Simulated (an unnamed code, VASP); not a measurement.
**One calculation of Zr, two programs**

The input INCAR:

```
SYSTEM = Zr
ALGO = Normal
EDIFF = 1E-6
ENCUT = 500
GGA = PS
GGA_COMPAT = .False.
ISIF = 2
ISMEAR = 0
LASPH = .True.
LCHARG = .False.
LREAL = .False.
LWAVE = .False.
NBANDS = 19
NELM = 120
PREC = Accurate
SIGMA = 0.15
```

File KPOINTS:

```
k-points
0
Gamma
  18 18 10
  0 0 0
```

Contents of POSCAR:

```
Zr
1.0
    3.2319982225      0.0000000000      0.0000000000
   -1.6159991112      2.7989925657      0.0000000000
    0.0000000000      0.0000000000      5.1470000000
Zr
2
Direct
    0.2298040309      0.5908779572      0.1917136196
    0.6666666667      0.3333333333      0.7500000000
```

Input for the unnamed code:

```yaml
crystal:
  lattice:
    - [3.2319982225, 0.0, 0.0]
    - [-1.6159991112, 2.7989925657, 0.0]
    - [0.0, 0.0, 5.147]
  atoms:
    - { symbol: Zr, position: [0.2298040309, 0.5908779572, 0.1917136196] }
    - { symbol: Zr, position: [0.6666666667, 0.3333333333, 0.75] }
basis:
  ecutwfc: 420
kpoints:
  mp_grid: { grid: [18, 18, 10] }
hamiltonian:
  xc: pbesol
scf:
  occupations: { method: gaussian, width: 0.15 }
output:
  forces: true
  stress: true
  eigenvalues: true
```

Alike in both runs: task single point; functional PBEsol; k mesh 18 × 18 × 10; occupations gaussian, width 0.15 eV; no spin polarisation.

|  | VASP | unnamed code |
| --- | --- | --- |
| version | VASP 6.6.1 | unnamed code |
| potentials or method | VASP PAW PBE potentials, release 64 (Zr_sv) | scalar-relativistic, plane waves, PAW |
| plane-wave cutoff (eV) | 500 | 420 |
| valence electrons in the cell | 24 | 24 |

VASP gave:

```
gap on the k mesh at the Fermi level (eV)                     : none
pressure (GPa)                                                : -0.6
traceless stress, the component that is largest in VASP (GPa) : -2.93
rms of the force components (eV/Å)                            : 0.914
```

Problem. What did the unnamed code give for the same quantities?

Solution. gap on the k mesh at the Fermi level (eV): none; pressure (GPa): -0.7; traceless stress, the component that is largest in VASP (GPa): -2.90; rms of the force components (eV/Å): 0.907.

VASP's potentials were made for PBE, not for PBEsol. Atom by atom the forces differ by 0.007 eV/Å (rms over components). A gap of «none» marks a metal or a gap that the smearing closes.

Cost of the runs:

- unnamed code: 59 s of wall time on 1 thread of an Arm Neoverse V1, started by `dft run input.yaml --threads 1 --pin off --max-ram 2560MiB --backend cpu --events-out ev --progress --plain --runs-dir out`.

Each run was timed once on a shared host, so it is rough. A run may also have computed things that aren't shown. The unnamed code was a development build.
